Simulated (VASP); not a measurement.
# Ir (P6_3/mmc) in VASP: single point with r2SCAN

Aim: the single point of Ir with r2SCAN.

All numbers are computed with VASP 6.6.1; they aren't measurements. Logs are shortened: lines on timing, memory, paths and dates and some standing lists are left out, and cuts for length are marked.

### 1 The cell of the first run

It takes space group P6_3/mmc (No. 194, hexagonal). Conventional cell: a = 2.751 Å, b = 2.751 Å, c = 4.462 Å, α = 90.00°, β = 90.00°, γ = 120.00°. Ir (site symmetry -6m2) has 12 Ir at 2.74 to 2.75 Å within 3.6 Å.

This isn't the form of Ir at room conditions, which is fcc.

### 2 Single point, r2SCAN, collinear spin

File POSCAR:

```
Ir
1.0
    2.7513778946      0.0000000000      0.0000000000
   -1.3756889473      2.3827631521      0.0000000000
    0.0000000000      0.0000000000      4.4622900000
Ir
2
Direct
    0.6666666667      0.3333333333      0.7500000000
    0.3333333333      0.6666666667      0.2500000000
```

File INCAR.step1:

```
SYSTEM = Ir
PREC = Accurate
ENCUT = 550
ISMEAR = -1
SIGMA = 0.08
LREAL = .False.
LASPH = .True.
NELM = 200
ISPIN = 2
MAGMOM = 0.75 0.75
NUPDOWN = 1.5
LMAXMIX = 4
NBANDS = 20
GGA = PE
ALGO = Normal
EDIFF = 1E-5
LWAVE = .True.
LCHARG = .False.
GGA_COMPAT = .False.
```

File INCAR.step2:

```
SYSTEM = Ir
PREC = Accurate
ENCUT = 550
EDIFF = 1E-6
ISMEAR = -1
SIGMA = 0.08
LREAL = .False.
LASPH = .True.
NELM = 200
ALGO = Normal
ISIF = 2
LWAVE = .False.
LCHARG = .False.
ISPIN = 2
MAGMOM = 0.75 0.75
LORBIT = 11
NUPDOWN = 1.5
LMAXMIX = 4
METAGGA = R2SCAN
LMIXTAU = .True.
NBANDS = 20
ISTART = 1
GGA_COMPAT = .False.
```

File KPOINTS:

```
regular mesh
0
Gamma
  14 14 8
  0 0 0
```

Potentials or basis: VASP PAW PBE potentials, release 64 (Ir).

Run with:

```console
$ cat potpaw_PBE.64/Ir/POTCAR > POTCAR
$ cp INCAR.step1 INCAR
$ mpirun -np 1 vasp_std > vasp.out
$ cp INCAR.step2 INCAR
$ mpirun -np 1 vasp_std > vasp.out
```

OUTCAR:

```text
SYSTEM = Ir
   PREC = Accurate
   ENCUT = 550
   EDIFF = 1E-6
   ISMEAR = -1
   LREAL = .False.
   LASPH = .True.
   NELM = 200
   ISIF = 2
   ISPIN = 2
   LORBIT = 11
   NUPDOWN = 1.5
   METAGGA = R2SCAN
   ISTART = 1

 ion  position               nearest neighbor table
   1  0.667  0.333  0.750-   2 2.74   2 2.74   2 2.74   2 2.74   2 2.74   2 2.74
   2  0.333  0.667  0.250-   1 2.74   1 2.74   1 2.74   1 2.74   1 2.74   1 2.74

  LATTYP: Found a hexagonal cell.
 ALAT       =     2.7513778946
 C/A-ratio  =     1.6218382828

  Lattice vectors:

 A1 = (   2.7513778946,   0.0000000000,   0.0000000000)
 A2 = (  -1.3756889473,   2.3827631521,   0.0000000000)
 A3 = (   0.0000000000,   0.0000000000,   4.4622900000)

Analysis of symmetry for initial positions (statically):
=====================================================================
 Subroutine PRICEL returns:
 Original cell was already a primitive cell.

 Routine SETGRP: Setting up the symmetry group for a
 hexagonal supercell.

 Subroutine GETGRP returns: Found 24 space group operations
 (whereof 12 operations were pure point group operations)
 out of a pool of 24 trial point group operations.

The static configuration has the point symmetry D_3d.
 The point group associated with its full space group is D_6h.

Analysis of symmetry for dynamics (positions and initial velocities):
=====================================================================
 Subroutine PRICEL returns:
 Original cell was already a primitive cell.

 Routine SETGRP: Setting up the symmetry group for a
 hexagonal supercell.

 Subroutine GETGRP returns: Found 24 space group operations
 (whereof 12 operations were pure point group operations)
 out of a pool of 24 trial point group operations.

The dynamic configuration has the point symmetry D_3d.
 The point group associated with its full space group is D_6h.

Analysis of structural, dynamic, and magnetic symmetry:
=====================================================================
 Subroutine PRICEL returns:
 Original cell was already a primitive cell.

 Routine SETGRP: Setting up the symmetry group for a
 hexagonal supercell.

 Subroutine GETGRP returns: Found 24 space group operations
 (whereof 12 operations were pure point group operations)
 out of a pool of 24 trial point group operations.

The overall configuration has the point symmetry D_3d.
 The point group associated with its full space group is D_6h.

 Subroutine INISYM returns: Found 24 space group operations
 (whereof 12 operations are pure point group operations),
 and found     1 'primitive' translations

----------------------------------------------------------------------------------------

                                     Primitive cell

  volume of cell :      29.2542

  direct lattice vectors                    reciprocal lattice vectors
     2.751377895  0.000000000  0.000000000     0.363454254  0.209840411  0.000000000
    -1.375688947  2.382763152  0.000000000     0.000000000  0.419680823  0.000000000
     0.000000000  0.000000000  4.462290000     0.000000000  0.000000000  0.224100182

  length of vectors
     2.751377895  2.751377895  4.462290000     0.419680823  0.419680823  0.224100182

  position of ions in fractional coordinates (direct lattice)
     0.666666667  0.333333333  0.750000000
     0.333333333  0.666666667  0.250000000

  ion indices of the primitive-cell ions
   primitive index   ion index
                 1           1
                 2           2

----------------------------------------------------------------------------------------

 KPOINTS: regular mesh

Automatic generation of k-mesh.
 Grid dimensions read from file:
 generate k-points for:   14   14    8

 Generating k-lattice:

  Cartesian coordinates                     Fractional coordinates (reciprocal lattice)
     0.025961018  0.014988601  0.000000000     0.071428571  0.000000000  0.000000000
     0.000000000  0.029977202  0.000000000     0.000000000  0.071428571  0.000000000
     0.000000000  0.000000000  0.028012523     0.000000000  0.000000000  0.125000000

  Length of vectors
     0.029977202  0.029977202  0.028012523

  Shift w.r.t. Gamma in fractional coordinates (k-lattice)
     0.000000000  0.000000000  0.000000000

 Subroutine IBZKPT returns following result:
 ===========================================

 Found    120 irreducible k-points:

 Following reciprocal coordinates:
            Coordinates               Weight
  0.000000  0.000000  0.000000      1.000000
  0.071429 -0.000000  0.000000      6.000000
  0.142857  0.000000  0.000000      6.000000
  0.214286 -0.000000  0.000000      6.000000
  0.285714 -0.000000  0.000000      6.000000
  0.357143 -0.000000  0.000000      6.000000
[... 16 lines left out ...]
  0.285714  0.285714  0.000000      6.000000
  0.357143  0.285714  0.000000      6.000000
 [... further k-points ...]
   k-points           NKPTS =    120   k-points in BZ     NKDIM =    120   number of bands    NBANDS=     20
   number of dos      NEDOS =    301   number of ions     NIONS =      2
   total plane-waves  NPLWV =  20736
   dimension x,y,z NGX =    24 NGY =   24 NGZ =   36
   dimension x,y,z NGXF=    48 NGYF=   48 NGZF=   72
   ions per type =               2
   NGX,Y,Z   is equivalent  to a cutoff of  14.50, 14.50, 13.41 a.u.
   NGXF,Y,Z  is equivalent  to a cutoff of  29.00, 29.00, 26.82 a.u.
 SYSTEM =  Ir
   PREC   = accura    normal or accurate (medium, high low for compatibility)
   ISTART =      1    job   : 0-new  1-cont  2-samecut
   ICHARG =      0    charge: 1-file 2-atom 10-const
   ISPIN  =      2    spin polarized calculation?
   LNONCOLLINEAR =      F non collinear calculations
   LSORBIT =      F    spin-orbit coupling
   LASPH  =      T    aspherical Exc in radial PAW
   ENCUT  =  550.0 eV  40.42 Ry    6.36 a.u.   5.26  5.26  8.53*2*pi/ulx,y,z
   NELM   =    200;   NELMIN=  2; NELMDL=  0     # of ELM steps
   EDIFF  = 0.1E-05   stopping-criterion for ELM
   LREAL  =      F    real-space projection
   EDIFFG = 0.1E-04   stopping-criterion for IOM
   NSW    =      0    number of steps for IOM
   IBRION =     -1    ionic relax: 0-MD 1-quasi-New 2-CG
   NFREE  =      0    steps in history (QN), initial steepest desc. (CG)
   ISIF   =      2    stress and relaxation
   ISYM   =      2    0-nonsym 1-usesym 2-fastsym
   POTIM  = 0.5000    time-step for ionic-motion
   TEBEG  =    0.0;   TEEND  =   0.0 temperature during run
   PSTRESS=    0.0 pullay stress
   NELECT =      18.0000    total number of electrons
   NUPDOWN=       1.5000    fix difference up-down
   EMIN   =  10.00;   EMAX   =-10.00  energy-range for DOS
   EFERMI =   0.00;   METHOD = LEGACY
   ISMEAR =    -1;   SIGMA  =   0.08  broadening in eV -4-tet -1-fermi 0-gaus
   EFERMI_NEDOS =   21; number of points for ismear=-14 and -15
   IALGO  =     38    algorithm
   IMIX   =      4    mixing-type and parameters
     AMIX     =   0.40;   BMIX     =  1.00
     AMIX_MAG =   1.60;   BMIX_MAG =  1.00
  volume/ion in A,a.u.               =      14.63        98.71
  Fermi-wavevector in a.u.,A,eV,Ry     =   1.392417  2.631287 26.379323  1.938826
  Thomas-Fermi vector in A             =   2.516162
   LORBIT       =     11    0 simple, 1 ext, 2 COOP (PROOUT), +10 PAW based schemes
   METAGGA = R2SCAN    functional components
   LHFCALC =     F    Hartree Fock is set to
   AEXX    =    0.0000 exact exchange contribution
   IVDW    =     0    specifies the selected vdW correction
   LEPSILON=     F    determine dielectric tensor
   LRPA    =     F    only Hartree local field effects (RPA)
 spin polarized calculation
  energy-cutoff  :      550.00
  volume of cell :       29.25
 maximum number of plane-waves:       875
 NGX is ok and might be reduce to    24

 number of electron      17.9999999 magnetization       1.5000000

 Free energy of the ion-electron system (eV)
  ---------------------------------------------------
  ext. energy  EPLUGINS =         0.00000000
  ---------------------------------------------------
  free energy    TOTEN  =      -104.38086240 eV

  energy without entropy =     -104.33145973  energy(sigma->0) =     -104.35616107

 E-fermi :   9.3358     XC(G=0): -15.0922

 val. band max:        9.8818997707   @ k =   0.3571   0.0714   0.2500
 cond. band min:       9.3731356695   @ k =   0.2143   0.1429   0.0000
 fundamental gap:     -0.5087641013
 Fermi energy:         9.8951051335

 spin component 1

 k-point     1 :       0.0000    0.0000    0.0000
  band No.  band energies     occupation
      1      -1.5630      1.00000
      2       1.4211      1.00000
      3       5.5609      1.00000
      4       5.6334      1.00000
      5       5.6334      1.00000
      6       6.2698      1.00000
[... 12 lines left out ...]
     19      33.2808      0.00000
     20      33.2808      0.00000
[... 507 lines left out ...]
 k-point    24 :       0.3571    0.2857    0.0000
  band No.  band energies     occupation
      1       2.7295      1.00000
      2       3.5748      1.00000
      3       3.6627      1.00000
      4       4.5772      1.00000
      5       5.1486      1.00000
      6       5.4017      1.00000
[... 12 lines left out ...]
     19      25.7892      0.00000
     20      35.7513      0.00000

 [... further k-points ...]

 spin component 2

 k-point     1 :       0.0000    0.0000    0.0000
  band No.  band energies     occupation
      1      -1.5801      1.00000
      2       1.7216      1.00000
      3       6.1765      1.00000
      4       6.2725      1.00000
      5       6.2725      1.00000
      6       6.9255      1.00000
[... 12 lines left out ...]
     19      33.4429      0.00000
     20      33.4429      0.00000
[... 507 lines left out ...]
 k-point    24 :       0.3571    0.2857    0.0000
  band No.  band energies     occupation
      1       3.2689      1.00000
      2       3.8846      1.00000
      3       4.0330      1.00000
      4       4.9059      1.00000
      5       5.7165      1.00000
      6       5.9511      1.00000
[... 12 lines left out ...]
     19      25.9373      0.00000
     20      35.8477      0.00000

 [... further k-points ...]

------------------------ aborting loop because EDIFF is reached ----------------------------------------

  FORCE on cell =-STRESS in cart. coord.  units (eV):
  Direction    XX          YY          ZZ          XY          YZ          ZX
  --------------------------------------------------------------------------------------
  -------------------------------------------------------------------------------------
  Total       -0.3806877     -0.3806877     -0.3016644     -0.0000000     -0.0000000      0.0000000
  in kB      -20.8492512    -20.8492512    -16.5213578     -0.0000000     -0.0000000      0.0000000
  external PRESSURE =     -19.4066201 kB  Pullay stress =       0.0000000 kB

 VOLUME and BASIS-vectors are now :
 -----------------------------------------------------------------------------
  energy-cutoff  :      550.00
  volume of cell :       29.25
      direct lattice vectors                 reciprocal lattice vectors
     2.751377895  0.000000000  0.000000000     0.363454254  0.209840411  0.000000000
    -1.375688947  2.382763152  0.000000000     0.000000000  0.419680823  0.000000000
     0.000000000  0.000000000  4.462290000     0.000000000  0.000000000  0.224100182

 POSITION                                       TOTAL-FORCE (eV/Angst)
 -----------------------------------------------------------------------------------
      1.37569      0.79425      3.34672         0.000000      0.000000      0.000000
     -0.00000      1.58851      1.11557        -0.000000     -0.000000      0.000000
 -----------------------------------------------------------------------------------
    total drift:                                0.000000     -0.000000     -0.000000

  FREE ENERGIE OF THE ION-ELECTRON SYSTEM (eV)
  ---------------------------------------------------
  free  energy   TOTEN  =      -104.3808624009 eV

  energy  without entropy=     -104.3314597329  energy(sigma->0) =     -104.35616107

 total charge

# of ion       s       p       d       tot
------------------------------------------
    1        0.655   0.702   6.932   8.288
    2        0.655   0.702   6.932   8.288
--------------------------------------------------
tot          1.309   1.403  13.864  16.576

 magnetization (x)

# of ion       s       p       d       tot
------------------------------------------
    1        0.005  -0.016   0.766   0.755
    2        0.005  -0.016   0.766   0.755
--------------------------------------------------
tot          0.010  -0.032   1.533   1.510
```

It took 9.4 min on 1 thread of Oxide Virtual Turin-like, shared host; peak memory 0.22 GiB.

Results:

```yaml
Free_energy: -104.3809 eV
Pressure: -1.9 GPa
Net_moment: 1.50 μB per cell
Site_moments: Ir +0.76 μB
Valence_electrons_inside_the_program's_atomic_spheres: Ir 8.29
```

Stress tensor (GPa, compression positive):
```
-2.08  0.00  0.00
 0.00 -2.08  0.00
 0.00  0.00 -1.65
```

Caveat: the PAW data sets were made with another functional, which shifts forces and pressure a little; spin-orbit coupling is left out, which moves the levels of the heavy elements; the total moment is fixed, so each spin has its own Fermi level and the state may be an excited one.
